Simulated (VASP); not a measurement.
Write the native input for VASP 6.6.1 that does the following.

| Property | Result |
| --- | --- |
| Task | single point |
| Functional | PBE |
| Dispersion | D3(BJ) |
| Potentials or basis | VASP PAW PBE potentials, release 64 (Sb) |
| Cutoff | 400 eV |
| k mesh | 12 × 12 × 1 |
| Occupations | gaussian, width 0.04 eV |
| Spin | no spin polarisation |
| Dipole correction | yes |
| Further INCAR settings | ALGO = Normal; EDIFF = 1e-06; NBANDS = 12; NELMDL = -8 |

The structure of Sb lies in POSCAR:

```
Sb
1.0
    4.0563946205      0.0000000000      0.0000000000
   -2.0281973103      3.5129407891      0.0000000000
    0.0000000000      0.0000000000     26.6000000000
Sb
2
Direct
    0.3333333333      0.6666666667      0.2628744645
    0.6666666667      0.3333333333      0.3250616738
```

These files were run (other wordings do the same):

INCAR

```
SYSTEM = Sb
  PREC = Accurate
  ENCUT = 400
  EDIFF = 1E-6
  ISMEAR = 0
  SIGMA = 0.04
  LREAL = .FALSE.
  LASPH = .TRUE.
  NELM = 120
  ALGO = Normal
  ISIF = 2
  LWAVE = .FALSE.
  LCHARG = .FALSE.
  LDIPOL = .TRUE.
  IDIPOL = 3
  DIPOL = 0.5 0.5 0.294
  GGA = PE
  IVDW = 12
  NBANDS = 12
  GGA_COMPAT = .FALSE.
  NELMDL = -8
```

KPOINTS

```
Automatic mesh
0
G
  12 12 1
  0 0 0
```

Potentials or basis: VASP PAW PBE potentials, release 64 (Sb).

Launch:

```bash
$ cat potpaw_PBE.64/Sb/POTCAR > POTCAR
$ mpirun -np 1 vasp_std > vasp.out
```

It gave:

| Quantity | Value |
| --- | --- |
| Largest force | 0.094 eV/Å |
| Band gap on the k mesh | 1.15 eV (least direct gap 1.65 eV) |
| Dispersion energy per atom | -0.238 eV |

Caveat: spin-orbit coupling is left out, which moves the levels of the heavy elements.

Wall time 110 s on 1 thread of AMD EPYC (Zen 3), on a shared host, peak memory 0.34 GiB.
